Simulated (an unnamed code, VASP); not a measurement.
BaO: VASP beside the unnamed code

Contents of INCAR:

```
PREC = Accurate
ENCUT = 600
EDIFF = 1E-6
ISMEAR = 0
SIGMA = 0.01
LREAL = False
LASPH = True
NELM = 120
ALGO = Normal
ISIF = 2
LWAVE = False
LCHARG = False
GGA = PS
NBANDS = 15
GGA_COMPAT = False
```

The input KPOINTS:

```
Automatic mesh
0
Gamma
  8 8 8
```

Contents of POSCAR:

```
BaO
1.0
    0.0000000000      2.7451861549      2.7451861549
    2.7451861549      0.0000000000      2.7451861549
    2.7451861549      2.7451861549      0.0000000000
Ba O
1 1
Direct
    0.0000000000      0.0000000000      0.0000000000
    0.5000000000      0.5000000000      0.5000000000
```

Input for the unnamed code:

```yaml
crystal:
  lattice:
    - [0.0, 2.74518615492, 2.74518615492]
    - [2.74518615492, 0.0, 2.74518615492]
    - [2.74518615492, 2.74518615492, 0.0]
  atoms:
    - { symbol: Ba, position: [0.0, 0.0, 0.0] }
    - { symbol: O, position: [0.5, 0.5, 0.5] }
kpoints:
  mp_grid: { grid: [8, 8, 8] }
scf:
  occupations: { method: fixed }
hamiltonian:
  xc: pbesol
  pseudopotentials: { kind: paw }
output:
  forces: true
  stress: true
  eigenvalues: true
  eigenstates:
    nscf_kmesh: { grid: [12, 12, 12] }
    de_dk: true
    e_range: [-9, 11.83938727213]
  optics:
    e_range: [0, 25]
    de: 0.2
    sigma: 0.2
    bands: { spectra_wanted_up_to: 25 }
    nscf_kmesh: { grid: [12, 12, 12] }
checkpoint:
  write: ck
  write_wavefunctions: false
```

Alike in both runs: task single point; functional PBEsol; k mesh 8 × 8 × 8; no spin polarisation.

```csv
,VASP,unnamed code
version,VASP 6.6.1,unnamed code
potentials or method,"VASP PAW PBE potentials, release 64 (Ba_sv, O)","PAW with the unnamed code's default frozen-core files, scalar-relativistic"
plane-wave cutoff (eV),600,420
occupations,"gaussian, width 0.01 eV",fixed
valence electrons in the cell,16,16
```

|  | VASP | unnamed code | unnamed code less VASP |
| --- | --- | --- | --- |
| gap on the k mesh at the Fermi level (eV) | 1.77 | 1.84 | +0.069 |
| pressure (GPa) | 1.8 | 0.0 | -1.84 |

VASP's potentials were made for PBE, not for PBEsol.

Spin-orbit coupling is off throughout.

Cost of the runs:

|  | VASP | unnamed code |
| --- | --- | --- |
| wall time | not given | 23 s |
| run on | 1 core | 1 thread |
| processor | Intel Xeon 6975P-C | Arm Neoverse V2 |
| launch command | `mpirun -np 1 vasp_std > vasp.out` | `dft run input.yaml --threads 1 --pin off --max-ram 3072MiB --backend cpu --events-out ev --progress --plain --runs-dir out` |

Each time is that of a single run on a host shared with other jobs, which can slow it. A run may also have computed things that aren't shown. The unnamed code was a development build. These times show the scale of the cost.
